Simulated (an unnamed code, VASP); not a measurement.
TiO2: VASP beside the unnamed code

File INCAR:

```
PREC     = Accurate       # precision mode
ENCUT    = 520            # plane-wave cutoff, eV
EDIFF    = 1E-6           # SCF threshold, eV
ISMEAR   = -1             # smearing method
SIGMA    = 0.03           # smearing width, eV
LREAL    = False          # projectors in reciprocal space
LASPH    = True           # aspherical terms in the spheres
NELM     = 150            # most SCF steps
ALGO     = Normal         # electronic algorithm
ISIF     = 2              # what is computed and relaxed
LWAVE    = False          # write WAVECAR
LCHARG   = False          # write CHGCAR
ISPIN    = 2              # spin polarisation
MAGMOM   = 1 1 0 0 0 0    # initial moments
LORBIT   = 11             # projections on sites
LMAXMIX  = 4              # l up to which the mixer works
GGA      = PE             # functional
NBANDS   = 37             # bands
```

Contents of KPOINTS:

```
regular mesh
0
Gamma
  5 5 7
```

File POSCAR:

```
TiO2
1.0
    4.5930000000      0.0000000000      0.0000000000
    0.0000000000      4.5930000000      0.0000000000
    0.0000000000      0.0000000000      2.9590000000
Ti O
2 4
Direct
    0.0000000000      0.0000000000      0.0000000000
    0.5000000000      0.5000000000      0.5000000000
    0.3051000000      0.3051000000      0.0000000000
    0.1949000000      0.8051000000      0.5000000000
    0.6949000000      0.6949000000      0.0000000000
    0.8051000000      0.1949000000      0.5000000000
```

Input for the unnamed code:

```yaml
crystal:
  lattice:
    - [4.593, 0.0, 0.0]
    - [0.0, 4.593, 0.0]
    - [0.0, 0.0, 2.959]
  atoms:
    - { symbol: Ti, position: [0.0, 0.0, 0.0], spin: 1.0 }
    - { symbol: Ti, position: [0.5, 0.5, 0.5], spin: 1.0 }
    - { symbol: O, position: [0.3051, 0.3051, 0.0] }
    - { symbol: O, position: [0.1949, 0.8051, 0.5] }
    - { symbol: O, position: [0.6949, 0.6949, 0.0] }
    - { symbol: O, position: [0.8051, 0.1949, 0.5] }
magnetization:
  spin_polarized: true
hamiltonian:
  xc: pbe
  pseudopotentials: { kind: paw }
basis:
  ecutwfc: 420
kpoints:
  mp_grid: { grid: [5, 5, 7] }
scf:
  occupations: { method: fermi_dirac, width: 0.03 }
  lower_state_search: "off"
output:
  forces: true
  stress: true
  write_density: true
  write_potential: true
  elf: true
  volumetric_format: npy
```

Alike in both runs: task single point; functional PBE; k mesh 5 × 5 × 7; occupations fermi-dirac, width 0.03 eV; collinear spin.

```csv
,VASP,unnamed code
version,VASP 6.6.1,unnamed code
potentials or method,"VASP PAW PBE potentials, release 64 (Ti_sv, O)","PAW, plane waves, scalar-relativistic"
plane-wave cutoff (eV),520,420
valence electrons in the cell,48,48
```

```csv
,VASP,unnamed code,unnamed code less VASP
gap on the k mesh at the Fermi level (eV),1.87,1.90,+0.026
pressure (GPa),5.9,5.2,-0.72
"traceless stress, the component that is largest in VASP (GPa)",-0.40,-0.63,-0.228
rms of the force components (eV/Å),0.066,0.053,-0.0127
net moment per atom (μB),0.00,0.00,0.000
```

Atom by atom the forces differ by 0.013 eV/Å (rms over components). The unnamed code's warnings: seeded moment not kept.

Time and hardware:

|  | VASP | unnamed code |
| --- | --- | --- |
| wall time | not given | 2.9 s |
| run on | 1 core | 2 threads |
| processor | Intel Xeon Platinum 8259CL (Skylake/Cascade Lake) | AMD EPYC 9R45 (Zen 5) |
| launch command | `mpirun -np 1 vasp_std > vasp.out` | `dft run input.yaml --threads 2 --pin off --max-ram 5120MiB --backend cpu --events-out ev --progress --plain --runs-dir out` |

Each run was timed once on a host shared with other jobs, which can slow it. A run may also have computed things that aren't shown. The unnamed code was a development build.
